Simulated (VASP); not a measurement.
# YBi3P4 (Cm) in VASP: single point with PBEsol

Aim: the single point of YBi3P4 with PBEsol.

All numbers are computed with VASP 6.6.1; they aren't measurements. Logs are shortened: lines on timing, memory, paths and dates and some standing lists are left out, and cuts for length are marked.

## (1) The cell of the first run

The structure is monoclinic, space group Cm (No. 8). The conventional cell has a = 8.259 Å, b = 8.119 Å, c = 7.036 Å, α = 90.00°, β = 125.30°, γ = 90.00°. Within 4.5 Å of Y (site symmetry m) lie 6 P at 2.85 to 2.93 Å and 12 Bi at 3.81 to 4.45 Å. Within 3.6 Å of Bi (site symmetry 1) lie 6 P at 2.74 to 3.06 Å. Within 3.6 Å of Bi (site symmetry m) lie 6 P at 2.73 to 3.08 Å. P (site symmetry 1) has 4 Bi at 2.73 to 3.08 Å and 2 Y at 2.86 to 2.93 Å within 3.6 Å. P (site symmetry m) has 5 Bi at 2.74 to 3.06 Å and 1 Y at 2.85 Å within 3.6 Å. P (site symmetry m) has 5 Bi at 2.74 to 3.06 Å and 1 Y at 2.87 Å within 3.6 Å.

## (2) Single point, PBEsol

File INCAR:

```
SYSTEM = YBi3P4
PREC = Accurate
ENCUT = 520
EDIFF = 1E-6
ISMEAR = -1
SIGMA = 0.05
LREAL = .FALSE.
LASPH = .TRUE.
NELM = 60
ALGO = Normal
ISIF = 2
LWAVE = .FALSE.
LCHARG = .TRUE.
GGA = PS
LELF = .TRUE.
LVHAR = .TRUE.
NBANDS = 48
```

File KPOINTS:

```
Automatic mesh
0
G
  4 4 4
  0 0 0
```

File POSCAR:

```
YBi3P4
1.0
   -2.8965671220      2.8461475892      4.1282060737
    2.8394090856     -2.8997191963      4.1307042559
    4.0929104049      4.0842134916     -4.1390927232
Y Bi P
1 3 4
Direct
    0.0799646732      0.0822771201     -0.0044319371
    0.7978168201      0.3002723707      0.5137095171
    0.5435140952      0.5458204354      0.0002391024
    0.2979741815      0.8001039690      0.5136920118
    0.5760649239      0.0749077734     -0.0014665968
    0.8176976402      0.8200029486      0.4998639538
    0.3151460154      0.3174505084      0.4940628072
    0.0725962353      0.5783810983     -0.0014675257
```

Potentials or basis: VASP PAW PBE potentials, release 64 (Y_sv, Bi_d, P).

Run with:

```bash
$ cat potpaw_PBE.64/Y_sv/POTCAR potpaw_PBE.64/Bi_d/POTCAR potpaw_PBE.64/P/POTCAR > POTCAR
$ mpirun -np 1 vasp_std > vasp.out
```

OUTCAR:

```text
SYSTEM = YBi3P4
   PREC = Accurate
   ENCUT = 520
   EDIFF = 1E-6
   ISMEAR = -1
   LREAL = .FALSE.
   LASPH = .TRUE.
   NELM = 60
   ISIF = 2
   GGA = PS

 ion  position               nearest neighbor table
   1  0.080  0.082  0.996-   6 2.85   5 2.86   8 2.86   7 2.87   5 2.93   8 2.93   3 3.81   2 3.86
                             4 3.86   4 3.98   2 3.98   3 4.07   3 4.07
   2  0.798  0.300  0.514-   7 2.74   6 2.74   8 2.80   5 2.98   6 3.06   7 3.06   1 3.86   1 3.98

   3  0.544  0.546  0.000-   5 2.73   8 2.73   6 2.87   7 2.92   8 3.08   5 3.08   1 3.81   1 4.07
                             1 4.07
   4  0.298  0.800  0.514-   7 2.74   6 2.74   5 2.80   8 2.98   6 3.06   7 3.06   1 3.86   1 3.98

   5  0.576  0.075  0.999-   3 2.73   4 2.80   1 2.86   1 2.93   2 2.98   3 3.08
   6  0.818  0.820  0.500-   2 2.74   4 2.74   1 2.85   3 2.87   4 3.06   2 3.06
   7  0.315  0.317  0.494-   4 2.74   2 2.74   1 2.87   3 2.92   2 3.06   4 3.06
   8  0.073  0.578  0.999-   3 2.73   2 2.80   1 2.86   1 2.93   4 2.98   3 3.08

  LATTYP: Found a base centered monoclinic cell.
 ALAT       =     8.2592818568
 B/A-ratio  =     0.9830022244
 C/A-ratio  =     1.6462725876
 COS(beta)  =    -0.9064363191

  Lattice vectors:

 A1 = (   2.8965671220,  -2.8461475892,  -4.1282060737)
 A2 = (  -2.8394090856,   2.8997191963,  -4.1307042559)
 A3 = (   3.9785943321,   3.9770702774,  12.3787279360)

Analysis of symmetry for initial positions (statically):
=====================================================================
 Subroutine PRICEL returns:
 Original cell was already a primitive cell.

 Routine SETGRP: Setting up the symmetry group for a
 base centered monoclinic supercell.

 Subroutine GETGRP returns: Found  1 space group operations
 (whereof  1 operations were pure point group operations)
 out of a pool of  4 trial point group operations.

The static configuration has the point symmetry C_1 .

Analysis of symmetry for dynamics (positions and initial velocities):
=====================================================================
 Subroutine PRICEL returns:
 Original cell was already a primitive cell.

 Routine SETGRP: Setting up the symmetry group for a
 base centered monoclinic supercell.

 Subroutine GETGRP returns: Found  1 space group operations
 (whereof  1 operations were pure point group operations)
 out of a pool of  4 trial point group operations.

The dynamic configuration has the point symmetry C_1 .

 Subroutine INISYM returns: Found  1 space group operations
 (whereof  1 operations are pure point group operations),
 and found     1 'primitive' translations

----------------------------------------------------------------------------------------

                                     Primitive cell

  volume of cell :     192.5386

  direct lattice vectors                    reciprocal lattice vectors
    -2.896567122  2.846147589  4.128206074    -0.025285684  0.148848974  0.121871864
     2.839409086 -2.899719196  4.130704256     0.148754259 -0.025486923  0.121945521
     4.092910405  4.084213492 -4.139092723     0.123233610  0.123022201  0.001650858

  length of vectors
     5.790746289  5.790797270  7.110893333     0.194031271  0.194031243  0.174137043

  position of ions in fractional coordinates (direct lattice)
     0.079964673  0.082277120  0.995568063
     0.797816820  0.300272371  0.513709517
     0.543514095  0.545820435  0.000239102
     0.297974182  0.800103969  0.513692012
     0.576064924  0.074907773  0.998533403
     0.817697640  0.820002949  0.499863954
     0.315146015  0.317450508  0.494062807
     0.072596235  0.578381098  0.998532474

  ion indices of the primitive-cell ions
   primitive index   ion index
                 1           1
                 2           2
                 3           3
                 4           4
                 5           5
                 6           6
                 7           7
                 8           8

----------------------------------------------------------------------------------------

 KPOINTS: Automatic mesh

Automatic generation of k-mesh.
 Grid dimensions read from file:
 generate k-points for:    4    4    4

 Generating k-lattice:

  Cartesian coordinates                     Fractional coordinates (reciprocal lattice)
    -0.006321421  0.037212243  0.030467966     0.250000000  0.000000000 -0.000000000
     0.037188565 -0.006371731  0.030486380    -0.000000000  0.250000000  0.000000000
     0.030808402  0.030755550  0.000412714     0.000000000 -0.000000000  0.250000000

  Length of vectors
     0.048507818  0.048507811  0.043534261

  Shift w.r.t. Gamma in fractional coordinates (k-lattice)
     0.000000000  0.000000000  0.000000000

 Subroutine IBZKPT returns following result:
 ===========================================

 Found     36 irreducible k-points:

 Following reciprocal coordinates:
            Coordinates               Weight
  0.000000  0.000000  0.000000      1.000000
  0.250000  0.000000  0.000000      2.000000
  0.000000 -0.250000  0.000000      2.000000
  0.500000  0.000000  0.000000      1.000000
  0.000000  0.500000  0.000000      1.000000
  0.250000  0.250000 -0.000000      2.000000
[... 16 lines left out ...]
  0.500000  0.500000  0.250000      2.000000
 -0.250000  0.500000  0.250000      2.000000
 [... further k-points ...]
   k-points           NKPTS =     36   k-points in BZ     NKDIM =     36   number of bands    NBANDS=     48
   number of dos      NEDOS =    301   number of ions     NIONS =      8
   total plane-waves  NPLWV = 124416
   dimension x,y,z NGX =    48 NGY =   48 NGZ =   54
   dimension x,y,z NGXF=    96 NGYF=   96 NGZF=  108
   ions per type =               1   3   4
   NGX,Y,Z   is equivalent  to a cutoff of  13.78, 13.78, 12.62 a.u.
   NGXF,Y,Z  is equivalent  to a cutoff of  27.56, 27.56, 25.25 a.u.
 SYSTEM =  YBi3P4
   PREC   = accura    normal or accurate (medium, high low for compatibility)
   ISTART =      0    job   : 0-new  1-cont  2-samecut
   ICHARG =      2    charge: 1-file 2-atom 10-const
   ISPIN  =      1    spin polarized calculation?
   LNONCOLLINEAR =      F non collinear calculations
   LSORBIT =      F    spin-orbit coupling
   LASPH  =      T    aspherical Exc in radial PAW
   ENCUT  =  520.0 eV  38.22 Ry    6.18 a.u.  10.77 10.77 13.22*2*pi/ulx,y,z
   NELM   =     60;   NELMIN=  2; NELMDL= -5     # of ELM steps
   EDIFF  = 0.1E-05   stopping-criterion for ELM
   LREAL  =      F    real-space projection
   EDIFFG = 0.1E-04   stopping-criterion for IOM
   NSW    =      0    number of steps for IOM
   IBRION =     -1    ionic relax: 0-MD 1-quasi-New 2-CG
   NFREE  =      0    steps in history (QN), initial steepest desc. (CG)
   ISIF   =      2    stress and relaxation
   ISYM   =      2    0-nonsym 1-usesym 2-fastsym
   POTIM  = 0.5000    time-step for ionic-motion
   TEBEG  =    0.0;   TEEND  =   0.0 temperature during run
   PSTRESS=    0.0 pullay stress
   NELECT =      76.0000    total number of electrons
   NUPDOWN=      -1.0000    fix difference up-down
   EMIN   =  10.00;   EMAX   =-10.00  energy-range for DOS
   EFERMI =   0.00;   METHOD = LEGACY
   ISMEAR =    -1;   SIGMA  =   0.05  broadening in eV -4-tet -1-fermi 0-gaus
   EFERMI_NEDOS =   21; number of points for ismear=-14 and -15
   IALGO  =     38    algorithm
   IMIX   =      4    mixing-type and parameters
     AMIX     =   0.40;   BMIX     =  1.00
     AMIX_MAG =   1.60;   BMIX_MAG =  1.00
  volume/ion in A,a.u.               =      24.07       162.41
  Fermi-wavevector in a.u.,A,eV,Ry     =   1.200900  2.269371 19.621778  1.442160
  Thomas-Fermi vector in A             =   2.336723
   LORBIT       =      0    0 simple, 1 ext, 2 COOP (PROOUT), +10 PAW based schemes
   GGA     = PS    functional components
   LHFCALC =     F    Hartree Fock is set to
   AEXX    =    0.0000 exact exchange contribution
   IVDW    =     0    specifies the selected vdW correction
   LEPSILON=     F    determine dielectric tensor
   LRPA    =     F    only Hartree local field effects (RPA)
 non-spin polarized calculation
  energy-cutoff  :      520.00
  volume of cell :      192.54
 maximum number of plane-waves:      5196
 NGX is ok and might be reduce to    48

 number of electron      75.9999998 magnetization

 Free energy of the ion-electron system (eV)
  ---------------------------------------------------
  ext. energy  EPLUGINS =         0.00000000
  ---------------------------------------------------
  free energy    TOTEN  =       -45.21073262 eV

  energy without entropy =      -45.20974529  energy(sigma->0) =      -45.21023895

 E-fermi :   6.7719     XC(G=0): -10.3295

 val. band max:        6.6476221701   @ k =   0.0000   0.0000   0.0000
 cond. band min:       6.9027729122   @ k =   0.5000   0.5000   0.5000
 fundamental gap:      0.2551507422
 Fermi energy:         6.7719237016

 k-point     1 :       0.0000    0.0000    0.0000
  band No.  band energies     occupation
      1     -35.9459      2.00000
      2     -16.2871      2.00000
      3     -16.2749      2.00000
      4     -16.2652      2.00000
      5     -16.2596      2.00000
      6     -16.2589      2.00000
[... 40 lines left out ...]
     47      11.4919      0.00000
     48      11.7567      0.00000

 k-point     2 :       0.2500    0.0000    0.0000
  band No.  band energies     occupation
      1     -35.9459      2.00000
      2     -16.2865      2.00000
      3     -16.2753      2.00000
      4     -16.2629      2.00000
      5     -16.2608      2.00000
      6     -16.2528      2.00000
[... 40 lines left out ...]
     47      10.8707      0.00000
     48      11.0894      0.00000

 k-point     3 :       0.0000   -0.2500    0.0000
  band No.  band energies     occupation
      1     -35.9459      2.00000
      2     -16.2865      2.00000
      3     -16.2753      2.00000
      4     -16.2629      2.00000
      5     -16.2608      2.00000
      6     -16.2528      2.00000
[... 1060 lines left out ...]
     47       9.6618      0.00000
     48      10.2710      0.00000

 k-point    24 :      -0.2500    0.5000    0.2500
  band No.  band energies     occupation
      1     -35.9458      2.00000
      2     -16.2825      2.00000
      3     -16.2745      2.00000
      4     -16.2618      2.00000
      5     -16.2600      2.00000
      6     -16.2482      2.00000
[... 40 lines left out ...]
     47       9.9435      0.00000
     48      10.1162      0.00000

 [... further k-points ...]
[... 5 lines left out ...]
  --------------------------------------------------------------------------------------
  -------------------------------------------------------------------------------------
  Total       -0.0126256     -0.0127387     -0.0029430      0.0018730     -0.0023086     -0.0028363
  in kB       -0.1050616     -0.1060028     -0.0244901      0.0155857     -0.0192109     -0.0236020
  external PRESSURE =      -0.0785182 kB  Pullay stress =       0.0000000 kB

 VOLUME and BASIS-vectors are now :
 -----------------------------------------------------------------------------
  energy-cutoff  :      520.00
  volume of cell :      192.54
      direct lattice vectors                 reciprocal lattice vectors
    -2.896567122  2.846147589  4.128206074    -0.025285684  0.148848974  0.121871864
     2.839409086 -2.899719196  4.130704256     0.148754259 -0.025486923  0.121945521
     4.092910405  4.084213492 -4.139092723     0.123233610  0.123022201  0.001650858

 POSITION                                       TOTAL-FORCE (eV/Angst)
 -----------------------------------------------------------------------------------
      4.07677      4.05512     -3.45078        -0.001897     -0.001877      0.005156
      0.64423      3.49810      2.40760         0.001261      0.001726      0.000318
     -0.02354     -0.03483      4.49737        -0.001291     -0.001441     -0.002634
      3.51122      0.62603      2.40887         0.002255      0.001585      0.000193
      2.63099      5.50058     -1.44549        -0.001155      0.001602      0.000791
      2.00571      1.99106      4.69383        -0.001072     -0.000947     -0.002531
      2.01069      1.99429      0.56731         0.000230      0.000286     -0.001987
      5.51888      2.60770     -1.44421         0.001668     -0.000934      0.000694
 -----------------------------------------------------------------------------------
    total drift:                                0.000593      0.000061     -0.000286

  FREE ENERGIE OF THE ION-ELECTRON SYSTEM (eV)
  ---------------------------------------------------
  free  energy   TOTEN  =       -45.2107326177 eV

  energy  without entropy=      -45.2097452901  energy(sigma->0) =      -45.21023895
```

Wall time 4.5 min (1 thread of Intel Xeon 6975P-C (Granite Rapids), shared host); peak memory 0.54 GiB.

What came out:

```yaml
Free_energy: -45.2107 eV
Pressure: 0.0 GPa
Largest_force: 0.006 eV/Å
Band_gap_on_the_k_mesh: 0.26 eV (least direct gap 0.53 eV)
```

Forces on the atoms (eV/Å):
```
Y   -0.002 -0.002  0.005
Bi   0.001  0.002  0.000
Bi  -0.001 -0.001 -0.003
Bi   0.002  0.002  0.000
P   -0.001  0.002  0.001
P   -0.001 -0.001 -0.003
P    0.000  0.000 -0.002
P    0.002 -0.001  0.001
```

Levels at points of the mesh, in eV from the valence-band top:
```csv
k point,band 36,band 37,band 38,band 39,band 40,band 41
"(0.00, 0.00, 0.00)",-0.68,-0.64,0.00,0.81,1.13,2.10
"(0.50, 0.00, 0.00)",-1.09,-0.59,-0.26,1.00,1.37,1.78
"(0.00, 0.50, 0.00)",-1.09,-0.59,-0.26,1.00,1.37,1.78
"(0.50, 0.50, 0.00)",-0.89,-0.82,-0.30,0.40,0.44,0.68
"(0.00, 0.00, 0.50)",-1.05,-0.94,-0.71,0.95,1.02,1.04
"(0.50, 0.00, 0.50)",-1.14,-0.54,-0.31,1.02,1.38,1.80
"(0.00, 0.50, 0.50)",-1.14,-0.54,-0.31,1.02,1.38,1.80
"(0.50, 0.50, 0.50)",-1.04,-0.51,-0.27,0.26,0.39,0.69
```

Caveat: the PAW data sets were made with another functional, which shifts forces and pressure a little; spin-orbit coupling is left out, which moves the levels of the heavy elements. A k mesh can miss the band edges.
